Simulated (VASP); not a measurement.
HfC: single point with PBE+D3(BJ)

HfC:

```
CELL_PARAMETERS angstrom
0.00000 2.31000 2.31000
2.31000 0.00000 2.31000
2.31000 2.31000 0.00000
ATOMIC_POSITIONS crystal
Hf 0.00000 0.00000 0.00000
C 0.50000 0.50000 0.50000
```

| Quantity | Value |
| --- | --- |
| Program | VASP 6.6.1 |
| Task | single point |
| Functional | PBE |
| Dispersion | D3(BJ) |
| Potentials or basis | VASP PAW PBE potentials, release 64 (Hf_pv, C) |
| Cutoff | 520 eV |
| k mesh | 16 × 16 × 16 |
| Occupations | gaussian, width 0.1 eV |
| Spin | no spin polarisation |
| Dipole correction | no |
| k mesh for the DOS | 24 × 24 × 24 |
| Occupations for the DOS | tetrahedron |
| Further INCAR settings | ALGO = Normal; EDIFF = 1e-06; NBANDS = 14 |

| Property | Result |
| --- | --- |
| Valence electrons inside the program's atomic spheres | Hf 8.65; C 2.40 |
| Dispersion energy per atom | -0.365 eV |

Levels at points of the mesh, in eV from the Fermi level:
| k point | band 3 | band 4 | band 5 | band 6 | band 7 | band 8 | band 9 | band 10 | band 11 | band 12 |
| --- | --- | --- | --- | --- | --- | --- | --- | --- | --- | --- |
| (0.00, 0.00, 0.00) | -29.48 | -12.41 | 1.00 | 1.00 | 1.00 | 1.39 | 1.39 | 1.39 | 3.45 | 3.45 |
| (0.50, 0.00, 0.00) | -29.56 | -8.55 | -6.23 | -3.05 | -3.05 | 5.42 | 5.42 | 5.90 | 6.64 | 11.64 |
| (0.50, 0.50, 0.00) | -29.73 | -10.50 | -2.57 | -1.84 | -0.08 | -0.08 | 5.42 | 6.89 | 6.89 | 8.68 |

Run time: 67 s on 1 thread of Intel(R) Xeon(R) Processor (Emerald Rapids), on a shared host, peak memory 0.27 GiB.

Caveat: spin-orbit coupling is left out, which moves the levels of the heavy elements.
